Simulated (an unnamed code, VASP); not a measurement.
## KZr2: VASP beside the unnamed code

```
K Zr
1.0
     0.00000    4.50309    4.50309
     4.50309    0.00000    4.50309
     4.50309    4.50309    0.00000
K Zr
2 4
Direct
  0.00000 0.00000 0.00000
  0.25000 0.25000 0.25000
  0.62500 0.62500 0.62500
  0.12500 0.62500 0.62500
  0.62500 0.62500 0.12500
  0.62500 0.12500 0.62500
```

Alike in both runs: functional PBE; k mesh 4 × 4 × 4; occupations gaussian, width 0.1 eV; no spin polarisation.

The unnamed code relaxed the structure, and its values are those at the end. VASP's run is a single point on that final structure, the one shown.

```csv
,VASP,unnamed code
version,VASP 6.6.1,unnamed code
potentials or method,"VASP PAW PBE potentials, release 64 (K_sv, Zr_sv)","scalar-relativistic, plane waves, PAW"
plane-wave cutoff (eV),520,420
valence electrons in the cell,66,66
```

|  | VASP | unnamed code | unnamed code less VASP |
| --- | --- | --- | --- |
| gap on the k mesh at the Fermi level (eV) | none | none | - |
| pressure (GPa) | 0.1 | 0.1 | -0.01 |

A gap of «none» marks a metal or a gap that the smearing closes.

Run times:

|  | VASP | unnamed code |
| --- | --- | --- |
| wall time | not given | 8.5 s |
| run on | 1 core | 1 thread |
| processor | Intel Xeon 8481C | Intel Xeon 6975P-C (Granite Rapids) |
| launch command | `mpirun -np 1 vasp_std > vasp.out` | `dft run input.yaml --threads 1 --pin off --max-ram 2560MiB --backend cpu --events-out ev --progress --plain --runs-dir out` |

Each time is that of a single run on a shared host, so it is rough. The unnamed code's time covers its whole relaxation, of 5 steps. The unnamed code was a development build.
